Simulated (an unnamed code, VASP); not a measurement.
**Co: VASP beside the unnamed code**

```
Co
1.0
     2.39035    0.00000    0.00000
    -1.19517    2.07010    0.00000
     0.00000    0.00000    7.78092
Co
4
Cartesian
  1.1952 2.0701 0.0000
  1.1952 2.0701 3.8905
  0.0000 1.3801 1.9452
  1.1952 0.6900 5.8357
```

Alike in both runs: task single point; functional LDA; k mesh 17 × 17 × 5; occupations fermi-dirac, width 0.1 eV; no spin polarisation.

```csv
,VASP,unnamed code
version,VASP 6.6.1,unnamed code
potentials or method,"VASP PAW LDA potentials, release 64 (Co), cutoff 520 eV","plane waves (420 eV) with PAW, scalar-relativistic"
valence electrons in the cell,36,68
```

|  | VASP | unnamed code | unnamed code less VASP |
| --- | --- | --- | --- |
| pressure (GPa) | -0.9 | 0.0 | +0.92 |

LDA's correlation is that of Perdew and Zunger in VASP and of Perdew and Wang (1992) in the unnamed code. VASP's potentials hold 36 valence electrons a cell and the unnamed code's 68, so a difference there can come from the potentials and not from the codes.
